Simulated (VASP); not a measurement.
# PbS (P1) in VASP: single point with r2SCAN

Aim: the single point of PbS with r2SCAN.

Program: VASP 6.6.1. These are calculated values, not measurements. Logs are shortened: lines on timing, memory, paths and dates and some standing lists are left out, and cuts for length are marked.

### Step 1. The cell of the first run

The typed cell holds 4 atoms: a = 4.160 Å, b = 4.279 Å, c = 6.342 Å, α = 90.00°, β = 109.15°, γ = 90.00°.

### Step 2. Single point, r2SCAN

File POSCAR:

```
PbS
1.0
    4.1599053900      0.0000000000      0.0000000000
    0.0000000000      0.0000000000     -4.2793209400
   -2.0799526950      5.9912968650      0.0000000000
Pb S
2 2
Direct
    0.1305633500      0.2500000000      0.2611267000
    0.8694366500      0.7500000000      0.7388733000
    0.3473879574      0.2843840843      0.7077837298
    0.6452029100      0.7500000000      0.2904058200
```

File INCAR.step1:

```
ALGO     = Normal         # electronic algorithm
EDIFF    = 1E-5           # SCF threshold, eV
ENCUT    = 550            # plane-wave cutoff, eV
GGA      = PE             # functional
GGA_COMPAT= False        
ISMEAR   = 0              # smearing method
LASPH    = True           # aspherical terms in the spheres
LCHARG   = False          # write CHGCAR
LREAL    = False          # projectors in reciprocal space
LWAVE    = True           # write WAVECAR
NBANDS   = 28             # bands
NELM     = 120            # most SCF steps
PREC     = Accurate       # precision mode
SIGMA    = 0.05           # smearing width, eV
```

File INCAR.step2:

```
ALGO     = Normal         # electronic algorithm
EDIFF    = 1E-6           # SCF threshold, eV
ENCUT    = 550            # plane-wave cutoff, eV
GGA_COMPAT= False        
ISIF     = 2              # what is computed and relaxed
ISMEAR   = 0              # smearing method
ISTART   = 1            
LASPH    = True           # aspherical terms in the spheres
LCHARG   = True           # write CHGCAR
LELF     = True           # ELF
LMIXTAU  = True         
LREAL    = False          # projectors in reciprocal space
LVHAR    = True         
LWAVE    = False          # write WAVECAR
METAGGA  = R2SCAN         # meta-GGA
NBANDS   = 28             # bands
NELM     = 120            # most SCF steps
PREC     = Accurate       # precision mode
SIGMA    = 0.05           # smearing width, eV
```

File KPOINTS:

```
k-points
0
Gamma
  8 8 8
```

Potentials or basis: VASP PAW PBE potentials, release 64 (Pb_d, S).

The run is started by

```bash
$ cat potpaw_PBE.64/Pb_d/POTCAR potpaw_PBE.64/S/POTCAR > POTCAR
$ cp INCAR.step1 INCAR
$ mpirun -np 1 vasp_std > vasp.out
$ cp INCAR.step2 INCAR
$ mpirun -np 1 vasp_std > vasp.out
```

OUTCAR:

```text
EDIFF = 1E-6
   ENCUT = 550
   ISIF = 2
   ISMEAR = 0
   ISTART = 1
   LASPH = True
   LREAL = False
   METAGGA = R2SCAN
   NELM = 120
   PREC = Accurate

 ion  position               nearest neighbor table
   1  0.131  0.250  0.261-   3 2.68   4 2.99   4 2.99   4 2.99   4 2.99   2 3.79   2 3.79   2 4.13
                             2 4.13   2 4.13   2 4.13
   2  0.869  0.750  0.739-   4 2.69   3 2.87   3 2.91   3 3.08   3 3.12   1 3.79   1 3.79   1 4.13
                             1 4.13   1 4.13   1 4.13
   3  0.347  0.284  0.708-   1 2.68   2 2.87   2 2.91   2 3.08   2 3.12
   4  0.645  0.750  0.290-   2 2.69   1 2.99   1 2.99   1 2.99   1 2.99

  LATTYP: Found a base centered orthorhombic cell.
 ALAT       =     4.1599053900
 B/A-ratio  =     2.8804966956
 C/A-ratio  =     1.0287063139

  Lattice vectors:

 A1 = (  -2.0799526950,  -5.9912968650,   0.0000000000)
 A2 = (  -2.0799526950,   5.9912968650,   0.0000000000)
 A3 = (   0.0000000000,   0.0000000000,  -4.2793209400)

Analysis of symmetry for initial positions (statically):
=====================================================================
 Subroutine PRICEL returns:
 Original cell was already a primitive cell.

 Routine SETGRP: Setting up the symmetry group for a
 base centered orthorhombic supercell.

 Subroutine GETGRP returns: Found  1 space group operations
 (whereof  1 operations were pure point group operations)
 out of a pool of  8 trial point group operations.

The static configuration has the point symmetry C_1 .

Analysis of symmetry for dynamics (positions and initial velocities):
=====================================================================
 Subroutine PRICEL returns:
 Original cell was already a primitive cell.

 Routine SETGRP: Setting up the symmetry group for a
 base centered orthorhombic supercell.

 Subroutine GETGRP returns: Found  1 space group operations
 (whereof  1 operations were pure point group operations)
 out of a pool of  8 trial point group operations.

The dynamic configuration has the point symmetry C_1 .

 Subroutine INISYM returns: Found  1 space group operations
 (whereof  1 operations are pure point group operations),
 and found     1 'primitive' translations

----------------------------------------------------------------------------------------

                                     Primitive cell

  volume of cell :     106.6545

[... 91 lines left out ...]
   NELM   =    120;   NELMIN=  2; NELMDL=  0     # of ELM steps
   EDIFF  = 0.1E-05   stopping-criterion for ELM
   LREAL  =      F    real-space projection
   EDIFFG = 0.1E-04   stopping-criterion for IOM
   NSW    =      0    number of steps for IOM
   IBRION =     -1    ionic relax: 0-MD 1-quasi-New 2-CG
   NFREE  =      0    steps in history (QN), initial steepest desc. (CG)
   ISIF   =      2    stress and relaxation
   ISYM   =      2    0-nonsym 1-usesym 2-fastsym
   POTIM  = 0.5000    time-step for ionic-motion
   TEBEG  =    0.0;   TEEND  =   0.0 temperature during run
   PSTRESS=    0.0 pullay stress
   NELECT =      40.0000    total number of electrons
   NUPDOWN=      -1.0000    fix difference up-down
   EMIN   =  10.00;   EMAX   =-10.00  energy-range for DOS
   EFERMI =   0.00;   METHOD = LEGACY
   ISMEAR =     0;   SIGMA  =   0.05  broadening in eV -4-tet -1-fermi 0-gaus
   EFERMI_NEDOS =   21; number of points for ismear=-14 and -15
   IALGO  =     38    algorithm
   IMIX   =      4    mixing-type and parameters
     AMIX     =   0.40;   BMIX     =  1.00
     AMIX_MAG =   1.60;   BMIX_MAG =  1.00
  volume/ion in A,a.u.               =      26.66       179.94
  Fermi-wavevector in a.u.,A,eV,Ry     =   1.180597  2.231005 18.963935  1.393810
  Thomas-Fermi vector in A             =   2.316887
   LORBIT       =      0    0 simple, 1 ext, 2 COOP (PROOUT), +10 PAW based schemes
   METAGGA = R2SCAN    functional components
   LHFCALC =     F    Hartree Fock is set to
   AEXX    =    0.0000 exact exchange contribution
   IVDW    =     0    specifies the selected vdW correction
   LEPSILON=     F    determine dielectric tensor
   LRPA    =     F    only Hartree local field effects (RPA)
 non-spin polarized calculation
 Gauss-broadening in eV      SIGMA  =   0.05
  energy-cutoff  :      550.00
  volume of cell :      106.65
 maximum number of plane-waves:      3156
   NGX = 15   NGY = 17   NGZ = 25

 number of electron      40.0000006 magnetization

 Free energy of the ion-electron system (eV)
  ---------------------------------------------------
  ext. energy  EPLUGINS =         0.00000000
  ---------------------------------------------------
  free energy    TOTEN  =      -131.11899498 eV

  energy without entropy =     -131.11899498  energy(sigma->0) =     -131.11899498

 E-fermi :   5.0210     XC(G=0): -10.1213

 val. band max:        4.7798539197   @ k =   0.0000   0.3750   0.5000
 cond. band min:       6.1831712109   @ k =   0.0000   0.0000   0.5000
 fundamental gap:      1.4033172912
 Fermi energy:         5.0210011521

 k-point     1 :       0.0000    0.0000    0.0000
  band No.  band energies     occupation
      1     -12.2327      2.00000
      2     -12.1244      2.00000
      3     -12.1140      2.00000
      4     -12.1008      2.00000
      5     -12.0747      2.00000
      6     -12.0732      2.00000
[... 733 lines left out ...]
     27      12.8581      0.00000
     28      13.6890      0.00000

 [... further k-points ...]

------------------------ aborting loop because EDIFF is reached ----------------------------------------

  FORCE on cell =-STRESS in cart. coord.  units (eV):
  Direction    XX          YY          ZZ          XY          YZ          ZX
  --------------------------------------------------------------------------------------
  -------------------------------------------------------------------------------------
  Total        0.1722962      0.1057256      0.1552571      0.0531741      0.3895238      0.0543744
  in kB        2.5882559      1.5882234      2.3322921      0.7987878      5.8514762      0.8168188
  external PRESSURE =       2.1695905 kB  Pullay stress =       0.0000000 kB

 VOLUME and BASIS-vectors are now :
 -----------------------------------------------------------------------------
  energy-cutoff  :      550.00
  volume of cell :      106.65
      direct lattice vectors                 reciprocal lattice vectors
     4.159905390  0.000000000  0.000000000     0.240390083  0.083454386  0.000000000
     0.000000000  0.000000000 -4.279320940     0.000000000  0.000000000 -0.233681936
    -2.079952695  5.991296865  0.000000000     0.000000000  0.166908772  0.000000000

 POSITION                                       TOTAL-FORCE (eV/Angst)
 -----------------------------------------------------------------------------------
      0.00000      1.56449     -1.06983        -0.001513     -0.046138      0.011720
      2.07995      4.42681     -3.20949        -0.012603      0.003512     -0.028788
     -0.02706      4.24054     -1.21697         0.046172      0.033822      0.198576
      2.07995      1.73991     -3.20949        -0.032055      0.008803     -0.181507
 -----------------------------------------------------------------------------------
    total drift:                               -0.000251     -0.000034      0.000061

  FREE ENERGIE OF THE ION-ELECTRON SYSTEM (eV)
  ---------------------------------------------------
  free  energy   TOTEN  =      -131.1189949752 eV

  energy  without entropy=     -131.1189949752  energy(sigma->0) =     -131.11899498
```

OSZICAR.step1:

```text
N       E                     dE             d eps       ncg     rms          rms(c)
DAV:   1     0.429362786852E+03    0.42936E+03   -0.19551E+04 14564   0.160E+03
DAV:   2     0.316671602598E+02   -0.39770E+03   -0.38540E+03 14676   0.414E+02
DAV:   3    -0.160036433295E+02   -0.47671E+02   -0.46462E+02 18916   0.159E+02
DAV:   4    -0.182859189658E+02   -0.22823E+01   -0.22727E+01 17276   0.357E+01
DAV:   5    -0.183786033998E+02   -0.92684E-01   -0.92667E-01 19384   0.760E+00    0.659E+00
DAV:   6    -0.173434357887E+02    0.10352E+01   -0.25410E+00 20356   0.107E+01    0.427E+00
DAV:   7    -0.173555365462E+02   -0.12101E-01   -0.50066E-01 16408   0.297E+00    0.277E+00
DAV:   8    -0.173655670220E+02   -0.10030E-01   -0.89779E-02 21068   0.240E+00    0.103E+00
DAV:   9    -0.173578048314E+02    0.77622E-02   -0.27954E-02 20416   0.133E+00    0.126E-01
DAV:  10    -0.173582052778E+02   -0.40045E-03   -0.21444E-03 15948   0.221E-01    0.498E-02
DAV:  11    -0.173582664927E+02   -0.61215E-04   -0.13787E-04 18180   0.947E-02    0.238E-02
DAV:  12    -0.173582655968E+02    0.89586E-06   -0.19742E-05 11344   0.362E-02
   1 F= -.17358266E+02 E0= -.17358266E+02  d E =-.226127E-17
```

It took 79 min on 1 thread of AMD EPYC 9755, shared host; peak memory 0.71 GiB.

Results:

- Free energy: -131.1190 eV
- Pressure: 0.2 GPa
- Largest force: 0.207 eV/Å
- Band gap on the k mesh: 1.40 eV (least direct gap 1.57 eV)

Forces in eV/Å, atoms in the order of the input:
```
Pb  -0.002 -0.046  0.012
Pb  -0.013  0.004 -0.029
S    0.046  0.034  0.199
S   -0.032  0.009 -0.182
```

Stress tensor (GPa, compression positive):
```
0.26 0.08 0.08
0.08 0.16 0.59
0.08 0.59 0.23
```

Levels at points of the mesh, in eV from the valence-band top:
| k point | band 18 | band 19 | band 20 | band 21 | band 22 | band 23 |
| --- | --- | --- | --- | --- | --- | --- |
| (0.00, 0.00, 0.00) | -1.78 | -1.59 | -0.56 | 4.90 | 5.04 | 5.24 |
| (0.50, 0.00, 0.00) | -1.35 | -0.41 | -0.36 | 2.05 | 2.13 | 2.64 |
| (0.50, 0.00, 0.50) | -1.31 | -0.43 | -0.35 | 2.03 | 2.13 | 2.58 |
| (0.00, 0.50, 0.00) | -1.18 | -0.19 | -0.13 | 2.11 | 2.13 | 2.99 |
| (0.50, 0.50, 0.00) | -3.19 | -1.58 | -1.55 | 3.71 | 3.78 | 5.58 |
| (0.50, 0.50, 0.50) | -3.17 | -1.58 | -1.53 | 3.68 | 3.74 | 5.57 |
| (0.00, 0.00, 0.50) | -1.89 | -1.44 | -0.52 | 1.40 | 4.59 | 5.27 |
| (0.00, 0.50, 0.50) | -1.22 | -0.47 | -0.45 | 1.96 | 2.06 | 3.31 |

Caveat: the PAW data sets were made with another functional, which shifts forces and pressure a little; spin-orbit coupling is left out, which moves the levels of the heavy elements.
